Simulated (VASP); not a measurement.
## Hf5S9 (a cell with a defect): single point with PBE+D3(BJ)

The system is Hf5S9 (a cell with a defect).

```
CELL_PARAMETERS angstrom
0.00000 6.24554 -5.77039
5.40879 -3.12277 -5.77039
-5.40879 -3.12277 -5.77039
ATOMIC_POSITIONS crystal
Hf 0.98952 0.31004 0.65584
Hf 0.35568 0.02422 0.66969
Hf 0.98952 0.65804 0.30779
Hf 0.64147 0.65805 0.65582
Hf 0.33494 0.32395 0.32175
Hf 0.00340 0.02425 0.02201
Hf 0.65539 0.00349 0.32173
Hf 0.35574 0.67194 0.02204
Hf 0.65546 0.32397 0.00125
Hf 0.02558 0.69409 0.69189
S 0.84945 0.20749 0.20530
S 0.19081 0.85934 0.21115
S 0.85358 0.52213 0.86091
S 0.53898 0.51795 0.20529
S 0.19084 0.21335 0.85713
S 0.85358 0.86308 0.51988
S 0.54482 0.85935 0.85713
S 0.19458 0.52212 0.51986
S 0.53896 0.20748 0.51577
S 0.14730 0.12709 0.47118
S 0.45859 0.81583 0.47115
S 0.14733 0.47336 0.12491
S 0.79870 0.46723 0.46504
S 0.46193 0.13045 0.12822
S 0.16115 0.82965 0.82748
S 0.80483 0.81585 0.12493
S 0.45859 0.47337 0.81366
S 0.80487 0.12709 0.81364
```

This cell differs from its parent crystal: with an interstitial atom, then relaxed in part.

```
Program             : VASP 6.6.1
Task                : single point
Functional          : PBE
Dispersion          : D3(BJ)
Potentials or basis : VASP PAW PBE potentials, release 64 (Hf_pv, S)
Cutoff              : 520 eV
k mesh              : 2 × 2 × 2, shifted
Occupations         : gaussian, width 0.01 eV
Spin                : collinear spin
Starting moments    : [0.0, 0.0, 0.0, 0.0, 0.0, 0.0, 0.0, 0.0, 0.0, 0.2, 0.0, 0.0, 0.2, 0.0, 0.0, 0.2, 0.0, 0.2, 0.0, 0.0, 0.0, 0.0, 0.0, 0.0, 0.2, 0.0, 0.0, 0.0] μB
```

The largest force is 0.078 eV/Å. The net moment is 1.00 μB per cell, the site moments are Hf +0.05, +0.03, +0.07 (each value once); S +0.00, +0.01, -0.00, +0.02 (each value once) μB and the valence electrons inside the program's atomic spheres are Hf 8.23, 8.24, 8.25, 8.45 (each value once); S 3.75, 3.77, 3.85 (each value once). The dispersion energy per atom is -0.359 eV.

Forces on the atoms (eV/Å):
```
Hf  -0.014  0.009  0.002
Hf   0.004  0.003  0.007
Hf   0.014  0.007  0.001
Hf  -0.001 -0.014 -0.001
Hf  -0.001  0.021  0.003
Hf  -0.001 -0.005  0.006
Hf   0.017 -0.009  0.001
Hf  -0.006  0.003  0.009
Hf  -0.019 -0.011  0.002
Hf   0.001 -0.001  0.028
S    0.001  0.013  0.072
S    0.004  0.004  0.067
S    0.029  0.016  0.033
S    0.010 -0.008  0.071
S   -0.007  0.003  0.067
S   -0.030  0.016  0.032
S    0.000 -0.005  0.068
S   -0.001 -0.034  0.030
S   -0.009 -0.006  0.073
S    0.007 -0.010 -0.069
S   -0.004  0.010 -0.068
S   -0.005 -0.010 -0.069
S    0.001  0.002 -0.063
S    0.002 -0.001 -0.078
S   -0.001  0.000 -0.019
S   -0.010  0.000 -0.068
S    0.005  0.011 -0.069
S    0.013 -0.002 -0.067
```

Levels at points of the mesh, in eV from the Fermi level:
Spin up:
| k point | band 101 | band 102 | band 103 | band 104 | band 105 | band 106 |
| --- | --- | --- | --- | --- | --- | --- |
| (0.25, 0.25, 0.25) | -1.37 | -1.37 | -0.06 | 0.02 | 0.02 | 0.48 |
Spin down:
| k point | band 100 | band 101 | band 102 | band 103 | band 104 | band 105 |
| --- | --- | --- | --- | --- | --- | --- |
| (0.25, 0.25, 0.25) | -1.83 | -1.36 | -1.36 | 0.04 | 0.09 | 0.09 |

Run time: 2.9 min on 1 × NVIDIA H100 80GB with 1 thread of AMD EPYC 7R13 Processor (Zen 3), on a shared host, peak memory 1.8 GiB.

Caveat: the cell carries a net charge on a neutralising background, which shifts energy and pressure; the cell differs from its parent crystal (with an interstitial atom, then relaxed in part); the cell is charged against a uniform background, so pressure and absolute levels hang on convention; spin-orbit coupling is left out, which moves the levels of the heavy elements.
